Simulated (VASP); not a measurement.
# ZnSe7 (P-6m2) in VASP: further runs

ZnSe7 is run at these levels: PBE; tasks: single point.

Everything below comes from runs of VASP 6.6.1. Logs are shortened: lines on timing, memory, paths and dates and some standing lists are left out, and cuts for length are marked.

## Step 1: The cell of the first run

The structure is hexagonal, space group P-6m2 (No. 187). The conventional cell has a = 7.294 Å, b = 7.294 Å, c = 3.784 Å, α = 90.00°, β = 90.00°, γ = 120.00°. Zn (site symmetry -6m2) has 6 Se at 2.68 Å within 3.5 Å. Se (site symmetry mm2) has 12 Se at 2.79 to 3.78 Å and 2 Zn at 3.65 Å within 3.8 Å. Se (site symmetry mm2) has 2 Zn at 2.68 Å and 6 Se at 2.93 to 3.28 Å within 3.5 Å. Se (site symmetry -6m2) has 14 Se at 2.79 to 3.78 Å within 3.8 Å.

The cell was generated, and may not be a known phase.

## Step 2: Single point, PBE

The input, INCAR:

```
PREC = Accurate
ENCUT = 500
EDIFF = 1E-6
ISMEAR = 0
SIGMA = 0.2
LREAL = False
LASPH = True
NELM = 120
ALGO = Normal
ISIF = 2
LWAVE = False
LCHARG = False
GGA = PE
NBANDS = 37
GGA_COMPAT = False
```

The input, KPOINTS:

```
Automatic mesh
0
Gamma
  3 3 3
```

The input, POSCAR:

```
ZnSe7
1.0
    7.2939211614     -0.0000000029      0.0000000000
   -3.6469605782      6.3167210204      0.0000000000
    0.0000000000      0.0000000000      3.7839753825
Zn Se
1 7
Direct
    0.0000000000      0.0000000000      0.0000000000
    0.9909879565      0.4954939782      0.0000000000
    0.5045060218      0.0090120435      0.0000000000
    0.5045060218      0.4954939782      0.0000000000
    0.1500020653      0.8499979347      0.5000000000
    0.1500020653      0.3000041307      0.5000000000
    0.6999958693      0.8499979347      0.5000000000
    0.6666666667      0.3333333333      0.5000000000
```

Potentials or basis: VASP PAW PBE potentials, release 64 (Zn, Se).

Run with:

```
$ cat potpaw_PBE.64/Zn/POTCAR potpaw_PBE.64/Se/POTCAR > POTCAR
$ mpirun -np 1 vasp_std > vasp.out
```

OUTCAR:

```text
PREC = Accurate
   ENCUT = 500
   EDIFF = 1E-6
   ISMEAR = 0
   LREAL = False
   LASPH = True
   NELM = 120
   ISIF = 2
   GGA = PE

 ion  position               nearest neighbor table
   1  0.000  0.000  0.000-   5 2.68   5 2.68   6 2.68   6 2.68   7 2.68   7 2.68
   2  0.991  0.495  0.000-   8 2.79   8 2.79
   3  0.505  0.009  0.000-   8 2.79   8 2.79
   4  0.505  0.495  0.000-   8 2.79   8 2.79
   5  0.150  0.850  0.500-   1 2.68   1 2.68
   6  0.150  0.300  0.500-   1 2.68   1 2.68
   7  0.700  0.850  0.500-   1 2.68   1 2.68
   8  0.667  0.333  0.500-   3 2.79   3 2.79   2 2.79   2 2.79   4 2.79   4 2.79

  LATTYP: Found a hexagonal cell.
 ALAT       =     7.2939211614
 C/A-ratio  =     0.5187847934

  Lattice vectors:

 A1 = (   7.2939211614,  -0.0000000029,   0.0000000000)
 A2 = (  -3.6469605782,   6.3167210204,   0.0000000000)
 A3 = (   0.0000000000,   0.0000000000,   3.7839753825)

Analysis of symmetry for initial positions (statically):
=====================================================================
 Subroutine PRICEL returns:
 Original cell was already a primitive cell.

 Routine SETGRP: Setting up the symmetry group for a
 hexagonal supercell.

 Subroutine GETGRP returns: Found 12 space group operations
 (whereof 12 operations were pure point group operations)
 out of a pool of 24 trial point group operations.

The static configuration has the point symmetry D_3h.

Analysis of symmetry for dynamics (positions and initial velocities):
=====================================================================
 Subroutine PRICEL returns:
 Original cell was already a primitive cell.

 Routine SETGRP: Setting up the symmetry group for a
 hexagonal supercell.

 Subroutine GETGRP returns: Found 12 space group operations
 (whereof 12 operations were pure point group operations)
 out of a pool of 24 trial point group operations.

The dynamic configuration has the point symmetry D_3h.

 Subroutine INISYM returns: Found 12 space group operations
 (whereof 12 operations are pure point group operations),
 and found     1 'primitive' translations

----------------------------------------------------------------------------------------

                                     Primitive cell

  volume of cell :     174.3416

  direct lattice vectors                    reciprocal lattice vectors
     7.293921161 -0.000000003  0.000000000     0.137100467  0.079154992  0.000000000
    -3.646960578  6.316721020  0.000000000     0.000000000  0.158309983  0.000000000
     0.000000000  0.000000000  3.783975382     0.000000000  0.000000000  0.264272332

  length of vectors
     7.293921161  7.293921161  3.783975382     0.158309983  0.158309983  0.264272332

  position of ions in fractional coordinates (direct lattice)
     0.000000000  0.000000000  0.000000000
     0.990987956  0.495493978  0.000000000
     0.504506022  0.009012044  0.000000000
     0.504506022  0.495493978  0.000000000
     0.150002065  0.849997935  0.500000000
     0.150002065  0.300004131  0.500000000
     0.699995869  0.849997935  0.500000000
     0.666666667  0.333333333  0.500000000

  ion indices of the primitive-cell ions
   primitive index   ion index
                 1           1
                 2           2
                 3           3
                 4           4
                 5           5
                 6           6
                 7           7
                 8           8

----------------------------------------------------------------------------------------

 KPOINTS: Automatic mesh

Automatic generation of k-mesh.
 Grid dimensions read from file:
 generate k-points for:    3    3    3

 Generating k-lattice:

  Cartesian coordinates                     Fractional coordinates (reciprocal lattice)
     0.045700156  0.026384997  0.000000000     0.333333333  0.000000000  0.000000000
     0.000000000  0.052769994  0.000000000     0.000000000  0.333333333  0.000000000
     0.000000000  0.000000000  0.088090777     0.000000000  0.000000000  0.333333333

  Length of vectors
     0.052769994  0.052769994  0.088090777

  Shift w.r.t. Gamma in fractional coordinates (k-lattice)
     0.000000000  0.000000000  0.000000000

 Subroutine IBZKPT returns following result:
 ===========================================

 Found      6 irreducible k-points:

 Following reciprocal coordinates:
            Coordinates               Weight
  0.000000  0.000000  0.000000      1.000000
  0.333333 -0.000000  0.000000      6.000000
  0.333333  0.333333  0.000000      2.000000
  0.000000  0.000000  0.333333      2.000000
  0.333333 -0.000000  0.333333     12.000000
  0.333333  0.333333  0.333333      4.000000
   k-points           NKPTS =      6   k-points in BZ     NKDIM =      6   number of bands    NBANDS=     37
   number of dos      NEDOS =    301   number of ions     NIONS =      8
   total plane-waves  NPLWV =  81648
   dimension x,y,z NGX =    54 NGY =   54 NGZ =   28
   dimension x,y,z NGXF=   108 NGYF=  108 NGZF=   56
   ions per type =               1   7
   NGX,Y,Z   is equivalent  to a cutoff of  12.31, 12.31, 12.30 a.u.
   NGXF,Y,Z  is equivalent  to a cutoff of  24.62, 24.62, 24.60 a.u.
 SYSTEM =  unknown system
   PREC   = accura    normal or accurate (medium, high low for compatibility)
   ISTART =      0    job   : 0-new  1-cont  2-samecut
   ICHARG =      2    charge: 1-file 2-atom 10-const
   ISPIN  =      1    spin polarized calculation?
   LNONCOLLINEAR =      F non collinear calculations
   LSORBIT =      F    spin-orbit coupling
   LASPH  =      T    aspherical Exc in radial PAW
   ENCUT  =  500.0 eV  36.75 Ry    6.06 a.u.  13.30 13.30  6.90*2*pi/ulx,y,z
   NELM   =    120;   NELMIN=  2; NELMDL= -5     # of ELM steps
   EDIFF  = 0.1E-05   stopping-criterion for ELM
   LREAL  =      F    real-space projection
   EDIFFG = 0.1E-04   stopping-criterion for IOM
   NSW    =      0    number of steps for IOM
   IBRION =     -1    ionic relax: 0-MD 1-quasi-New 2-CG
   NFREE  =      0    steps in history (QN), initial steepest desc. (CG)
   ISIF   =      2    stress and relaxation
   ISYM   =      2    0-nonsym 1-usesym 2-fastsym
   POTIM  = 0.5000    time-step for ionic-motion
   TEBEG  =    0.0;   TEEND  =   0.0 temperature during run
   PSTRESS=    0.0 pullay stress
   NELECT =      54.0000    total number of electrons
   NUPDOWN=      -1.0000    fix difference up-down
   EMIN   =  10.00;   EMAX   =-10.00  energy-range for DOS
   EFERMI =   0.00;   METHOD = LEGACY
   ISMEAR =     0;   SIGMA  =   0.20  broadening in eV -4-tet -1-fermi 0-gaus
   EFERMI_NEDOS =   21; number of points for ismear=-14 and -15
   IALGO  =     38    algorithm
   IMIX   =      4    mixing-type and parameters
     AMIX     =   0.40;   BMIX     =  1.00
     AMIX_MAG =   1.60;   BMIX_MAG =  1.00
  volume/ion in A,a.u.               =      21.79       147.06
  Fermi-wavevector in a.u.,A,eV,Ry     =   1.107658  2.093170 16.693076  1.226906
  Thomas-Fermi vector in A             =   2.244175
   LORBIT       =      0    0 simple, 1 ext, 2 COOP (PROOUT), +10 PAW based schemes
   GGA     = PE    functional components
   LHFCALC =     F    Hartree Fock is set to
   AEXX    =    0.0000 exact exchange contribution
   IVDW    =     0    specifies the selected vdW correction
   LEPSILON=     F    determine dielectric tensor
   LRPA    =     F    only Hartree local field effects (RPA)
 non-spin polarized calculation
 Gauss-broadening in eV      SIGMA  =   0.20
  energy-cutoff  :      500.00
  volume of cell :      174.34
 maximum number of plane-waves:      4448
 NGX is ok and might be reduce to    54

 number of electron      54.0000023 magnetization

 Free energy of the ion-electron system (eV)
  ---------------------------------------------------
  ext. energy  EPLUGINS =         0.00000000
  ---------------------------------------------------
  free energy    TOTEN  =       -23.14471993 eV

  energy without entropy =      -23.02003211  energy(sigma->0) =      -23.08237602

 E-fermi :   4.3319     XC(G=0): -10.0657

 val. band max:        4.2893657225   @ k =   0.3333  -0.0000   0.0000
 cond. band min:       4.3925983457   @ k =   0.3333   0.3333   0.0000
 fundamental gap:      0.1032326232
 Fermi energy:         4.3319035423

 k-point     1 :       0.0000    0.0000    0.0000
  band No.  band energies     occupation
      1     -11.5042      2.00000
      2      -9.4289      2.00000
      3      -9.4289      2.00000
      4      -9.3476      2.00000
      5      -8.0428      2.00000
      6      -8.0428      2.00000
[... 29 lines left out ...]
     36       9.1240      0.00000
     37       9.1240      0.00000

 k-point     2 :       0.3333   -0.0000    0.0000
  band No.  band energies     occupation
      1     -11.2997      2.00000
      2     -10.1397      2.00000
      3      -9.5066      2.00000
      4      -9.2318      2.00000
      5      -7.8900      2.00000
      6      -7.5553      2.00000
[... 29 lines left out ...]
     36       9.6980      0.00000
     37       9.9750      0.00000

 k-point     3 :       0.3333    0.3333    0.0000
  band No.  band energies     occupation
      1     -11.1410      2.00000
      2     -10.2817      2.00000
      3      -9.9727      2.00000
      4      -8.6712      2.00000
      5      -8.3171      2.00000
      6      -6.9560      2.00000
[... 29 lines left out ...]
     36       9.6241      0.00000
     37      11.0575      0.00000

 k-point     4 :       0.0000    0.0000    0.3333
  band No.  band energies     occupation
      1     -10.5835      2.00000
      2      -8.9211      2.00000
      3      -8.8260      2.00000
      4      -8.8260      2.00000
      5      -8.2055      2.00000
      6      -8.0047      2.00000
[... 29 lines left out ...]
     36       9.7210      0.00000
     37      10.0569      0.00000

 k-point     5 :       0.3333   -0.0000    0.3333
  band No.  band energies     occupation
      1     -10.4001      2.00000
      2      -9.4074      2.00000
      3      -8.8793      2.00000
      4      -8.8142      2.00000
      5      -8.1467      2.00000
      6      -7.9406      2.00000
[... 29 lines left out ...]
     36      10.1664      0.00000
     37      10.5988      0.00000

 k-point     6 :       0.3333    0.3333    0.3333
  band No.  band energies     occupation
      1     -10.2603      2.00000
      2      -9.4858      2.00000
      3      -9.3269      2.00000
      4      -8.3804      2.00000
      5      -8.2677      2.00000
      6      -7.9800      2.00000
[... 29 lines left out ...]
     36      10.5755      0.00000
     37      11.0652      0.00000

------------------------ aborting loop because EDIFF is reached ----------------------------------------

  FORCE on cell =-STRESS in cart. coord.  units (eV):
  Direction    XX          YY          ZZ          XY          YZ          ZX
  --------------------------------------------------------------------------------------
  -------------------------------------------------------------------------------------
  Total        0.0080089      0.0080089     -0.0661636     -0.0000000     -0.0000000      0.0000000
  in kB        0.0736012      0.0736012     -0.6080353     -0.0000000     -0.0000000      0.0000000
  external PRESSURE =      -0.1536110 kB  Pullay stress =       0.0000000 kB

 VOLUME and BASIS-vectors are now :
 -----------------------------------------------------------------------------
  energy-cutoff  :      500.00
  volume of cell :      174.34
      direct lattice vectors                 reciprocal lattice vectors
     7.293921161 -0.000000003  0.000000000     0.137100467  0.079154992  0.000000000
    -3.646960578  6.316721020  0.000000000     0.000000000  0.158309983  0.000000000
     0.000000000  0.000000000  3.783975382     0.000000000  0.000000000  0.264272332

 POSITION                                       TOTAL-FORCE (eV/Angst)
 -----------------------------------------------------------------------------------
      0.00000      0.00000      0.00000        -0.000000      0.000000     -0.000000
      5.42114      3.12990      0.00000        -0.063098     -0.036430      0.000000
      3.64696      0.05693      0.00000         0.000000      0.072859      0.000000
      1.87278      3.12990      0.00000         0.063098     -0.036430      0.000000
     -2.00581      5.36920      1.89199        -0.012000      0.006928     -0.000000
      0.00000      1.89504      1.89199        -0.000000     -0.013856     -0.000000
      2.00581      5.36920      1.89199         0.012000      0.006928     -0.000000
      3.64696      2.10557      1.89199        -0.000000      0.000000     -0.000000
 -----------------------------------------------------------------------------------
    total drift:                               -0.000001      0.000001      0.000000

  FREE ENERGIE OF THE ION-ELECTRON SYSTEM (eV)
  ---------------------------------------------------
  free  energy   TOTEN  =       -23.1447199281 eV

  energy  without entropy=      -23.0200321111  energy(sigma->0) =      -23.08237602
```

Run time: 43 s. Hardware: 1 thread of Intel Xeon 8481C, shared host; peak memory 0.27 GiB.

Results:

- Free energy: -23.1447 eV
- Pressure: 0.0 GPa
- Largest force: 0.073 eV/Å
- Band gap on the k mesh: 0.10 eV (least direct gap 0.24 eV)

Forces in eV/Å, atoms in the order of the input:
```
Zn   0.000  0.000  0.000
Se  -0.063 -0.036  0.000
Se   0.000  0.073  0.000
Se   0.063 -0.036  0.000
Se  -0.012  0.007  0.000
Se   0.000 -0.014  0.000
Se   0.012  0.007  0.000
Se   0.000  0.000  0.000
```

Caveat: the k points lie up to 0.55 Å⁻¹ apart. A k mesh can miss the band edges.

## Step 3: Single point, PBE

This run uses another cell than the first one, of 21.90 Å³/atom.

The input, INCAR:

```
SYSTEM = ZnSe7
PREC = Accurate ; ENCUT = 500
EDIFF = 1E-6 ; ISMEAR = 0
SIGMA = 0.2 ; LREAL = .False.
LASPH = .True. ; NELM = 120
ALGO = Normal ; ISIF = 2
LWAVE = .False. ; LCHARG = .True.
GGA = PE ; LELF = .True.
LVHAR = .True. ; NBANDS = 37
GGA_COMPAT = .False.
```

The input, KPOINTS:

```
Automatic mesh
0
Gamma
  3 3 3
  0 0 0
```

The input, POSCAR:

```
ZnSe7
1.0
    7.2987727834     -0.0000000028      0.0000000000
   -3.6493863892      6.3209226483      0.0000000000
    0.0000000000      0.0000000000      3.7982788986
Zn Se
1 7
Direct
    0.0000000000      0.0000000000      0.5000000000
   -0.0103103886      0.4948448057      0.5000000000
    0.5051551943      0.4948448057      0.5000000000
    0.5051551943      1.0103103886      0.5000000000
    0.1492916803      0.2985833606      0.0000000000
    0.1492916803      0.8507083197      0.0000000000
    0.7014166394      0.8507083197      0.0000000000
    0.6666666667      0.3333333333      0.0000000000
```

Potentials or basis: VASP PAW PBE potentials, release 64 (Zn, Se).

Run with:

```
$ cat potpaw_PBE.64/Zn/POTCAR potpaw_PBE.64/Se/POTCAR > POTCAR
$ mpirun -np 1 vasp_std > vasp.out
```

It took 51 s on 1 thread of Intel Xeon 8481C, shared host; peak memory 0.27 GiB.

It converged, with:

| Property | Result |
| --- | --- |
| Free energy | -23.1449 eV |
| Pressure | -0.3 GPa |
| Largest force | 0.044 eV/Å |
| Band gap on the k mesh | 0.11 eV (least direct gap 0.23 eV) |

Forces in eV/Å, atoms in the order of the input:
```
Zn   0.000  0.000  0.000
Se  -0.038 -0.022  0.000
Se   0.038 -0.022  0.000
Se   0.000  0.044  0.000
Se   0.000 -0.008  0.000
Se  -0.007  0.004  0.000
Se   0.007  0.004  0.000
Se   0.000  0.000  0.000
```

Stress tensor (GPa, compression positive):
```
-0.13  0.00  0.00
 0.00 -0.13  0.00
 0.00  0.00 -0.66
```

Levels at points of the mesh, in eV from the valence-band top:
```tsv
k point	band 25	band 26	band 27	band 28	band 29	band 30
(0.00, 0.00, 0.00)	-1.75	-0.29	-0.29	0.35	0.35	1.25
```

Caveat: the k points lie up to 0.55 Å⁻¹ apart.

## Step 4: Single point, PBE

The input, INCAR:

```
ALGO     = Normal         # electronic algorithm
EDIFF    = 1E-6           # SCF threshold, eV
ENCUT    = 500            # plane-wave cutoff, eV
GGA      = PE             # functional
GGA_COMPAT= False        
ISIF     = 2              # what is computed and relaxed
ISMEAR   = 0              # smearing method
LASPH    = True           # aspherical terms in the spheres
LCHARG   = False          # write CHGCAR
LREAL    = False          # projectors in reciprocal space
LWAVE    = False          # write WAVECAR
NBANDS   = 37             # bands
NELM     = 120            # most SCF steps
PREC     = Accurate       # precision mode
SIGMA    = 0.2            # smearing width, eV
```

The input, KPOINTS:

```
k-points
0
Gamma
  3 3 3
```

The input, POSCAR:

```
ZnSe7
1.0
    7.2988594558      0.0000000000      0.0000000000
   -3.6494297279      6.3209977074      0.0000000000
    0.0000000000      0.0000000000      3.7780505491
Zn Se
1 7
Direct
    0.0000000000      0.0000000000      0.0000000000
    0.4953208094      0.9906416188      0.0000000000
    0.4953208094      0.5046791906      0.0000000000
    0.0093583812      0.5046791906      0.0000000000
    0.3027183459      0.1513591730      0.5000000000
    0.8486408270      0.1513591730      0.5000000000
    0.8486408270      0.6972816541      0.5000000000
    0.3333333333      0.6666666667      0.5000000000
```

Run with:

```
$ cat potpaw_PBE.64/Zn/POTCAR potpaw_PBE.64/Se/POTCAR > POTCAR
$ mpirun -np 1 vasp_std > vasp.out
```

Wall time 41 s (1 thread of Intel Xeon 8481C, shared host); peak memory 0.27 GiB.

It converged, with:

* Free energy: -23.1435 eV
* Pressure: 0.0 GPa
* Largest force: 0.054 eV/Å
* Band gap on the k mesh: 0.10 eV (least direct gap 0.22 eV)

Forces on the atoms (eV/Å):
```
Zn   0.000  0.000  0.000
Se   0.000 -0.054  0.000
Se  -0.047  0.027  0.000
Se   0.047  0.027  0.000
Se  -0.041 -0.024  0.000
Se   0.041 -0.024  0.000
Se   0.000  0.048  0.000
Se   0.000  0.000  0.000
```

Stress tensor (GPa, compression positive):
```
-0.08  0.00  0.00
 0.00 -0.08  0.00
 0.00  0.00  0.09
```

Levels at points of the mesh, in eV from the valence-band top:
```csv
k point,band 25,band 26,band 27,band 28,band 29,band 30
"(0.00, 0.00, 0.00)",-1.78,-0.29,-0.29,0.32,0.32,1.26
```

Caveat: the k points lie up to 0.55 Å⁻¹ apart.

## Step 5: Summary

```tsv
cell	gap on the mesh (eV)	pressure (GPa)	largest force (eV/Å)
a = 7.294, b = 7.294, c = 3.784 Å, angles 90.0, 90.0, 120.0°, 8 atoms, atomic positions A	0.10	0.0	0.07
a = 7.299, b = 7.299, c = 3.798 Å, angles 90.0, 90.0, 120.0°, 8 atoms, atomic positions B	0.11	-0.3	0.04
a = 7.299, b = 7.299, c = 3.778 Å, angles 90.0, 90.0, 120.0°, 8 atoms, atomic positions C	0.10	0.0	0.05
```

Alike in all rows: task single point; level PBE; potentials or basis VASP PAW PBE potentials, release 64 (Zn, Se); no spin polarisation; k mesh 3 × 3 × 3; cutoff (eV) 500; smearing gaussian 0.2 eV.

Caveats: all runs use coarse meshes.

Absolute energies hang on the potentials; compare differences alone.
